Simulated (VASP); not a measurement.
# B17N18 (a cell with a defect) in VASP: notebook

The runs below take B17N18 (a cell with a defect) through single point, with PBE.

Program: VASP 6.6.1. These are calculated values, not measurements. Logs are shortened: lines on timing, memory, paths and dates and some standing lists are left out, and cuts for length are marked.

## 1. The cell of the first run

The cell holds a defect, 35 atoms: a = 7.465 Å, b = 7.465 Å, c = 6.495 Å, α = 90.00°, β = 90.00°, γ = 120.00°.

## 2. Single point, PBE

File INCAR:

```
SYSTEM = B17N18
PREC = Accurate ; ENCUT = 520
EDIFF = 1E-6 ; ISMEAR = -1
SIGMA = 0.01 ; LREAL = Auto
LASPH = .TRUE. ; NELM = 120
ALGO = Normal ; ISIF = 2
LWAVE = .FALSE. ; LCHARG = .FALSE.
GGA = PE ; NELECT = 144.0
NBANDS = 94 ; GGA_COMPAT = .FALSE.
```

File KPOINTS:

```
regular mesh
0
G
  1 1 1
  0 0 0
```

File POSCAR:

```
B17N18
1.0
    7.4650312800      0.0000000000      0.0000000000
   -3.7325156400      6.4649067300      0.0000000000
    0.0000000000      0.0000000000      6.4954828800
B N
17 18
Direct
    0.1236975753      0.2224917005      0.2357226569
    0.2200207893      0.1100454812      0.7311700734
    0.1167873327      0.5583583504      0.2741525776
    0.2150109911      0.4408300177      0.7561086027
    0.1236995580      0.9011198116      0.2356420721
    0.2150079324      0.7742519194      0.7562038425
    0.5456886937      0.4413887558     -0.3646059833
    0.5456906369      0.1043160845      0.6354346529
    0.4567577391      0.5651207766      0.2918882701
    0.4567482867      0.8915916273      0.2919248917
    0.5426760993      0.7713630261      0.7264347848
    0.7829793750      0.2164184505      0.3075348911
    0.8798613800      0.1085459463      0.7397430269
    0.7830264607      0.5665265655      0.3075006761
    0.8781329655      0.4391044072      0.7489654400
    0.7859000486      0.8929071693      0.2222049243
    0.8798488150      0.7713791007      0.7398128393
    0.1027171520      0.2181983040      0.7537349757
    0.2269578134      0.1134330799      0.2169595606
    0.1024752757      0.5512647174      0.7881374630
    0.2302107151      0.4477524771      0.2738456157
    0.1027179801      0.8845883296      0.7539041920
    0.2301919930      0.7823762056      0.2738727640
    0.4301704701      0.2150991256      0.6814878592
    0.5802553166      0.0866777056      0.3912667199
    0.4323606218      0.5503508163      0.7215397868
    0.5802875970      0.4935604886      0.3911895249
    0.4323606701      0.8820688044      0.7216720710
    0.5621543880      0.7810713184      0.2227628170
    0.7711609807      0.2198234272      0.7228292702
    0.8934950433      0.1165191625      0.2268030989
    0.7711723660      0.5514102388      0.7227735310
    0.8899156744      0.4449242726      0.2982524811
    0.7682980896      0.8841894438      0.7273078643
    0.8934792478      0.7768668696      0.2266305533
```

Potentials or basis: VASP PAW PBE potentials, release 64 (B, N).

Run with:

```console
> cat potpaw_PBE.64/B/POTCAR potpaw_PBE.64/N/POTCAR > POTCAR
> mpirun -np 1 vasp_gam > vasp.out
```

OUTCAR:

```text
SYSTEM = B17N18
   PREC = Accurate
   ENCUT = 520
   EDIFF = 1E-6
   ISMEAR = -1
   LREAL = Auto
   LASPH = .TRUE.
   NELM = 120
   ISIF = 2
   GGA = PE
   NELECT = 144.0

 ion  position               nearest neighbor table
   1  0.124  0.222  0.236-  19 1.38  21 1.48  31 1.49
   2  0.220  0.110  0.731-  24 1.40  18 1.47  22 1.47
   3  0.117  0.558  0.274-  23 1.45  21 1.45  33 1.48
   4  0.215  0.441  0.756-  26 1.42  18 1.44  20 1.46
   5  0.124  0.901  0.236-  19 1.38  23 1.48  35 1.49
   6  0.215  0.774  0.756-  28 1.42  22 1.44  20 1.46
   7  0.546  0.441  0.635-  24 1.49  26 1.54  32 1.56  27 1.62
   8  0.546  0.104  0.635-  24 1.49  28 1.54  30 1.56  25 1.62
   9  0.457  0.565  0.292-  27 1.43  29 1.47  21 1.47
  10  0.457  0.892  0.292-  25 1.43  29 1.47  23 1.47
  11  0.543  0.771  0.726-  26 1.43  28 1.43  34 1.46
  12  0.783  0.216  0.308-  25 1.43  31 1.46  33 1.48
  13  0.880  0.109  0.740-  30 1.43  18 1.44  34 1.45
  14  0.783  0.567  0.308-  27 1.43  35 1.46  33 1.48
  15  0.878  0.439  0.749-  32 1.43  30 1.43  20 1.47
  16  0.786  0.893  0.222-  31 1.45  35 1.45  29 1.45
  17  0.880  0.771  0.740-  32 1.43  22 1.44  34 1.45
  18  0.103  0.218  0.754-   4 1.44  13 1.44   2 1.47
  19  0.227  0.113  0.217-   5 1.38   1 1.38
  20  0.102  0.551  0.788-   4 1.46   6 1.46  15 1.47
  21  0.230  0.448  0.274-   3 1.45   9 1.47   1 1.48
  22  0.103  0.885  0.754-   6 1.44  17 1.44   2 1.47
  23  0.230  0.782  0.274-   3 1.45  10 1.47   5 1.48
  24  0.430  0.215  0.681-   2 1.40   7 1.49   8 1.49
  25  0.580  0.087  0.391-  10 1.43  12 1.43   8 1.62
[... 8 lines left out ...]
  34  0.768  0.884  0.727-  13 1.45  17 1.45  11 1.46
  35  0.893  0.777  0.227-  16 1.45  14 1.46   5 1.49

  LATTYP: Found a hexagonal cell.
 ALAT       =     7.4650312800
 C/A-ratio  =     0.8701213212

  Lattice vectors:

 A1 = (   7.4650312800,   0.0000000000,   0.0000000000)
 A2 = (  -3.7325156400,   6.4649067300,   0.0000000000)
 A3 = (   0.0000000000,   0.0000000000,   6.4954828800)

Analysis of symmetry for initial positions (statically):
=====================================================================
 Subroutine PRICEL returns:
 Original cell was already a primitive cell.

 Routine SETGRP: Setting up the symmetry group for a
 hexagonal supercell.

 Subroutine GETGRP returns: Found  1 space group operations
 (whereof  1 operations were pure point group operations)
 out of a pool of 24 trial point group operations.

The static configuration has the point symmetry C_1 .

Analysis of symmetry for dynamics (positions and initial velocities):
=====================================================================
 Subroutine PRICEL returns:
 Original cell was already a primitive cell.

 Routine SETGRP: Setting up the symmetry group for a
 hexagonal supercell.

 Subroutine GETGRP returns: Found  1 space group operations
 (whereof  1 operations were pure point group operations)
 out of a pool of 24 trial point group operations.

The dynamic configuration has the point symmetry C_1 .

 Subroutine INISYM returns: Found  1 space group operations
 (whereof  1 operations are pure point group operations),
 and found     1 'primitive' translations

----------------------------------------------------------------------------------------

                                     Primitive cell

  volume of cell :     313.4768

  direct lattice vectors                    reciprocal lattice vectors
     7.465031280  0.000000000  0.000000000     0.133957912  0.077340636  0.000000000
    -3.732515640  6.464906730  0.000000000     0.000000000  0.154681273  0.000000000
     0.000000000  0.000000000  6.495482880     0.000000000  0.000000000  0.153953142

  length of vectors
     7.465031280  7.465031281  6.495482880     0.154681273  0.154681273  0.153953142

  position of ions in fractional coordinates (direct lattice)
     0.123697575  0.222491701  0.235722657
     0.220020789  0.110045481  0.731170073
     0.116787333  0.558358350  0.274152578
     0.215010991  0.440830018  0.756108603
     0.123699558  0.901119812  0.235642072
     0.215007932  0.774251919  0.756203842
[... 27 lines left out ...]
     0.768298090  0.884189444  0.727307864
     0.893479248  0.776866870  0.226630553

  ion indices of the primitive-cell ions
   primitive index   ion index
                 1           1
                 2           2
                 3           3
                 4           4
                 5           5
                 6           6
[... 27 lines left out ...]
                34          34
                35          35

----------------------------------------------------------------------------------------

 KPOINTS: regular mesh

Automatic generation of k-mesh.
 Grid dimensions read from file:
 generate k-points for:    1    1    1

 Generating k-lattice:

  Cartesian coordinates                     Fractional coordinates (reciprocal lattice)
     0.133957912  0.077340636  0.000000000     1.000000000  0.000000000  0.000000000
     0.000000000  0.154681273  0.000000000     0.000000000  1.000000000  0.000000000
     0.000000000  0.000000000  0.153953142     0.000000000  0.000000000  1.000000000

  Length of vectors
     0.154681273  0.154681273  0.153953142

  Shift w.r.t. Gamma in fractional coordinates (k-lattice)
     0.000000000  0.000000000  0.000000000

 Subroutine IBZKPT returns following result:
 ===========================================

 Found      1 irreducible k-points:

 Following reciprocal coordinates:
            Coordinates               Weight
  0.000000  0.000000  0.000000      1.000000
   k-points           NKPTS =      1   k-points in BZ     NKDIM =      1   number of bands    NBANDS=     94
   number of dos      NEDOS =    301   number of ions     NIONS =     35
   total plane-waves  NPLWV = 150528
   dimension x,y,z NGX =    56 NGY =   56 NGZ =   48
   dimension x,y,z NGXF=   112 NGYF=  112 NGZF=   96
   ions per type =              17  18
   NGX,Y,Z   is equivalent  to a cutoff of  12.47, 12.47, 12.29 a.u.
   NGXF,Y,Z  is equivalent  to a cutoff of  24.94, 24.94, 24.57 a.u.
 SYSTEM =  B17N18
   PREC   = accura    normal or accurate (medium, high low for compatibility)
   ISTART =      0    job   : 0-new  1-cont  2-samecut
   ICHARG =      2    charge: 1-file 2-atom 10-const
   ISPIN  =      1    spin polarized calculation?
   LNONCOLLINEAR =      F non collinear calculations
   LSORBIT =      F    spin-orbit coupling
   LASPH  =      T    aspherical Exc in radial PAW
   ENCUT  =  520.0 eV  38.22 Ry    6.18 a.u.  13.88 13.88 12.08*2*pi/ulx,y,z
   NELM   =    120;   NELMIN=  2; NELMDL= -5     # of ELM steps
   EDIFF  = 0.1E-05   stopping-criterion for ELM
   LREAL  =      T    real-space projection
   EDIFFG = 0.1E-04   stopping-criterion for IOM
   NSW    =      0    number of steps for IOM
   IBRION =     -1    ionic relax: 0-MD 1-quasi-New 2-CG
   NFREE  =      0    steps in history (QN), initial steepest desc. (CG)
   ISIF   =      2    stress and relaxation
   ISYM   =      2    0-nonsym 1-usesym 2-fastsym
   POTIM  = 0.5000    time-step for ionic-motion
   TEBEG  =    0.0;   TEEND  =   0.0 temperature during run
   PSTRESS=    0.0 pullay stress
   NELECT =     144.0000    total number of electrons
   NUPDOWN=      -1.0000    fix difference up-down
   EMIN   =  10.00;   EMAX   =-10.00  energy-range for DOS
   EFERMI =   0.00;   METHOD = LEGACY
   ISMEAR =    -1;   SIGMA  =   0.01  broadening in eV -4-tet -1-fermi 0-gaus
   EFERMI_NEDOS =   21; number of points for ismear=-14 and -15
   IALGO  =     38    algorithm
   IMIX   =      4    mixing-type and parameters
     AMIX     =   0.40;   BMIX     =  1.00
     AMIX_MAG =   1.60;   BMIX_MAG =  1.00
  volume/ion in A,a.u.               =       8.96        60.44
  Fermi-wavevector in a.u.,A,eV,Ry     =   1.263166  2.387038 21.709310  1.595589
  Thomas-Fermi vector in A             =   2.396537
   LORBIT       =      0    0 simple, 1 ext, 2 COOP (PROOUT), +10 PAW based schemes
   GGA     = PE    functional components
   LHFCALC =     F    Hartree Fock is set to
   AEXX    =    0.0000 exact exchange contribution
   IVDW    =     0    specifies the selected vdW correction
   LEPSILON=     F    determine dielectric tensor
   LRPA    =     F    only Hartree local field effects (RPA)
 non-spin polarized calculation
  energy-cutoff  :      520.00
  volume of cell :      313.48
 maximum number of plane-waves:      4207
 NGX is ok and might be reduce to    54
   NGX = 27   NGY = 27   NGZ = 25

 number of electron     144.0000001 magnetization

 Free energy of the ion-electron system (eV)
  ---------------------------------------------------
  ext. energy  EPLUGINS =         0.00000000
  ---------------------------------------------------
  free energy    TOTEN  =      -286.63381764 eV

  energy without entropy =     -286.63381764  energy(sigma->0) =     -286.63381764

 E-fermi :   4.2243     XC(G=0): -10.2461

 val. band max:        3.9221098666   @ k =   0.0000   0.0000   0.0000
 cond. band min:       6.7902860582   @ k =   0.0000   0.0000   0.0000
 fundamental gap:      2.8681761915
 Fermi energy:         4.2243448295

 k-point     1 :       0.0000    0.0000    0.0000
  band No.  band energies     occupation
      1     -15.5325      2.00000
      2     -14.9105      2.00000
      3     -13.6901      2.00000
      4     -13.6196      2.00000
      5     -13.5697      2.00000
      6     -13.4831      2.00000
[... 76 lines left out ...]
     83       9.4202      0.00000
     84       9.5247      0.00000
 [bands above 84 left out]

------------------------ aborting loop because EDIFF is reached ----------------------------------------

  FORCE on cell =-STRESS in cart. coord.  units (eV):
  Direction    XX          YY          ZZ          XY          YZ          ZX
  --------------------------------------------------------------------------------------
  -------------------------------------------------------------------------------------
  Total       28.1478653     29.8957870     34.5208732     -1.5057917     -0.1826419     -0.3074900
  in kB      143.8635287    152.7971437    176.4359244     -7.6960903     -0.9334812     -1.5715789
  external PRESSURE =     157.6988656 kB  Pullay stress =       0.0000000 kB

 VOLUME and BASIS-vectors are now :
 -----------------------------------------------------------------------------
  energy-cutoff  :      520.00
  volume of cell :      313.48
      direct lattice vectors                 reciprocal lattice vectors
     7.465031280  0.000000000  0.000000000     0.133957912  0.077340636  0.000000000
    -3.732515640  6.464906730  0.000000000     0.000000000  0.154681273  0.000000000
     0.000000000  0.000000000  6.495482880     0.000000000  0.000000000  0.153953142

 POSITION                                       TOTAL-FORCE (eV/Angst)
 -----------------------------------------------------------------------------------
      0.09295      1.43839      1.53113         0.010283      0.020008     -0.005509
      1.23172      0.71143      4.74930         0.002067     -0.002083      0.007051
     -1.21226      3.60973      1.78075        -0.002046     -0.003621     -0.001134
     -0.04034      2.84992      4.91129         0.001666     -0.005471      0.008065
     -2.44002      5.82566      1.53061         0.019497     -0.004357     -0.002408
     -1.28487      5.00547      4.91191        -0.002028      0.003428      0.009245
[... 27 lines left out ...]
      2.43512      5.71620      4.72422         0.000495     -0.003056      0.003802
      3.77018      5.02237      1.47207         0.005534      0.006631     -0.002807
 -----------------------------------------------------------------------------------
    total drift:                               -0.002381     -0.001042     -0.002965

  FREE ENERGIE OF THE ION-ELECTRON SYSTEM (eV)
  ---------------------------------------------------
  free  energy   TOTEN  =      -286.6338176411 eV

  energy  without entropy=     -286.6338176411  energy(sigma->0) =     -286.63381764
```

Run time: 59 s. Hardware: 1 thread of Intel Xeon 8481C, shared host; peak memory 0.35 GiB.

What came out:

```yaml
Free_energy: -286.6338 eV
Largest_force: 0.023 eV/Å
```

Forces in eV/Å, atoms in the order of the input:
```
B    0.010  0.020 -0.006
B    0.002 -0.002  0.007
B   -0.002 -0.004 -0.001
B    0.002 -0.005  0.008
B    0.019 -0.004 -0.002
B   -0.002  0.003  0.009
B    0.011  0.008 -0.013
B    0.009  0.007 -0.009
B   -0.007 -0.010 -0.005
B   -0.013  0.000 -0.003
B    0.004  0.004  0.006
B   -0.003  0.020 -0.001
B   -0.005 -0.006  0.005
B    0.009 -0.017 -0.005
B   -0.006 -0.006  0.008
B   -0.002  0.001 -0.016
B   -0.006  0.001  0.002
N    0.004  0.003  0.002
N    0.001  0.004 -0.002
N   -0.002  0.000  0.001
N    0.002 -0.008  0.002
N    0.001  0.003 -0.002
N   -0.004  0.008  0.000
N   -0.008 -0.003  0.001
N   -0.006 -0.001  0.015
N    0.005 -0.003 -0.002
N   -0.002 -0.007  0.020
N    0.001  0.005 -0.005
N    0.001 -0.002 -0.009
N   -0.008 -0.002 -0.002
N    0.003  0.002 -0.006
N   -0.008 -0.006  0.001
N   -0.006 -0.005  0.004
N    0.000 -0.003  0.004
N    0.006  0.007 -0.003
```

Levels at points of the mesh, in eV from the Fermi level:
| k point | band 69 | band 70 | band 71 | band 72 | band 73 | band 74 | band 75 | band 76 |
| --- | --- | --- | --- | --- | --- | --- | --- | --- |
| (0.00, 0.00, 0.00) | -1.62 | -1.34 | -1.15 | -0.30 | 2.57 | 3.19 | 3.36 | 3.44 |

Caveat: the k points lie up to 0.97 Å⁻¹ apart, too coarse for converged energies, forces and pressures; the cell carries a net charge on a neutralising background, which shifts energy and pressure; the cell is charged against a uniform background, so pressure and absolute levels hang on convention.

## 3. Single point, PBE, collinear spin

File INCAR:

```
ALGO = Normal
EDIFF = 1E-6
ENCUT = 520
GGA = PE
GGA_COMPAT = F
ISIF = 2
ISMEAR = -1
ISPIN = 2
LASPH = T
LCHARG = T
LELF = T
LORBIT = 11
LREAL = Auto
LVHAR = T
LWAVE = F
MAGMOM = 0 0 0 0 0.01 0 0 0 0 0 0 0 0 0.01 0 0 0 0 0.26 0 0.01 0 0 0 0 0 0.26 0 0.02 0 0.02 0 0 0 0.06
NBANDS = 98
NELECT = 143.0
NELM = 200
NUPDOWN = 1.0
PREC = Accurate
SIGMA = 0.01
```

File KPOINTS:

```
k-points
0
Gamma
  1 1 1
```

File POSCAR:

```
B17N18
1.0
    7.4650312800      0.0000000000      0.0000000000
   -3.7325156400      6.4649067300      0.0000000000
    0.0000000000      0.0000000000      6.4954828800
B N
17 18
Direct
    0.1139045970      0.2206989354      0.2657454516
    0.2226141845      0.1164787541      0.7664774925
    0.1122970791      0.5544545938      0.2293257332
    0.2190233290      0.4474563115      0.7324353470
    0.1207304261      0.8933381933      0.2436044572
    0.2208418040      0.7815989914      0.7534235354
    0.5500469918      0.4439230779     -0.2335227807
    0.5540738146      0.1124086403      0.8602671455
    0.4460128751      0.5527965843      0.2657882054
    0.4551530774      0.8883697833      0.1958151897
    0.5502810307      0.7811368912      0.7547174173
    0.7783465422      0.2115509151      0.1956428765
    0.8853335204      0.1162097581      0.7547382178
    0.7734037695      0.5459800028      0.2435070204
    0.8848948521      0.4456774723      0.7533803233
    0.7806996373      0.8859929395      0.2713606719
    0.8856450776      0.7808615374      0.7569788638
    0.1086579058      0.2255510556      0.7382771590
    0.2152632854      0.1075885589      0.2628176268
    0.1076557863      0.5588482508      0.7250467166
    0.2220935997      0.4446319447      0.2502187343
    0.1079310091      0.8920170222      0.7611854690
    0.2284133502      0.7791202627      0.2138483234
    0.4399109046      0.2266482458      0.7992744726
    0.5787275046      0.0878635302      0.1018331157
    0.4409475701      0.5578311468      0.7383284907
    0.5591681716      0.4515293356      0.2628563001
    0.4391591556      0.8889737482      0.7759139041
    0.5580898867      0.7796752680      0.2705961921
    0.7774420033      0.2273311704      0.7756891644
    0.8870200758      0.1085817549      0.2705629608
    0.7745071811      0.5585964669      0.7611669504
    0.8876199940      0.4383066608      0.2135700656
    0.7742376839      0.8922601943      0.7601392662
    0.8921385959      0.7745262839      0.2631995769
```

Potentials or basis: VASP PAW PBE potentials, release 64 (B, N).

Run with:

```console
> cat potpaw_PBE.64/B/POTCAR potpaw_PBE.64/N/POTCAR > POTCAR
> mpirun -np 1 vasp_gam > vasp.out
```

Wall time 2.6 min (1 thread of Intel Xeon 8481C, shared host); peak memory 0.48 GiB.

It converged, with:

```
Free energy                                           : -291.0020 eV
Largest force                                         : 0.021 eV/Å
Net moment                                            : 1.00 μB per cell
Site moments                                          : B -0.01, +0.00, -0.00, +0.01 (each value once); N -0.00, +0.34, +0.01, +0.00, +0.02, +0.07 (each value once) μB
Valence electrons inside the program's atomic spheres : B 2.24, 2.20, 2.23, 2.21, 2.22, 2.01, 2.15 (each value once); N 4.05, 3.91, 4.02, 4.04, 4.00 (each value once)
```

Forces on the atoms (eV/Å):
```
B    0.000  0.007  0.008
B   -0.005 -0.002 -0.002
B   -0.016  0.004 -0.007
B   -0.001  0.004 -0.009
B    0.011 -0.008  0.002
B   -0.005  0.001 -0.002
B    0.002  0.003 -0.003
B    0.004  0.000  0.013
B   -0.013  0.000  0.006
B   -0.019 -0.002  0.003
B    0.006  0.005  0.002
B   -0.007  0.008  0.009
B   -0.001 -0.001 -0.010
B    0.009 -0.008  0.003
B   -0.001  0.000 -0.004
B   -0.009  0.003  0.009
B    0.001  0.006  0.002
N    0.003 -0.005  0.004
N    0.002 -0.002  0.004
N   -0.002  0.000 -0.002
N   -0.001 -0.004  0.004
N   -0.001 -0.001 -0.002
N   -0.003  0.002 -0.004
N    0.001 -0.011 -0.001
N    0.002  0.013 -0.012
N    0.001 -0.002 -0.002
N    0.012 -0.014  0.001
N   -0.006  0.010 -0.011
N    0.020 -0.004  0.005
N    0.000 -0.004  0.000
N    0.007 -0.003 -0.002
N   -0.002  0.003 -0.002
N   -0.004  0.001  0.000
N    0.001  0.000  0.000
N    0.012  0.001  0.003
```

Caveat: the k points lie up to 0.97 Å⁻¹ apart, too coarse for converged energies, forces and pressures; the cell carries a net charge on a neutralising background, which shifts energy and pressure; the cell is charged against a uniform background, so pressure and absolute levels hang on convention; the total moment is fixed, so each spin has its own Fermi level and the state may be an excited one.

(Part 1 of 2 ends here.)
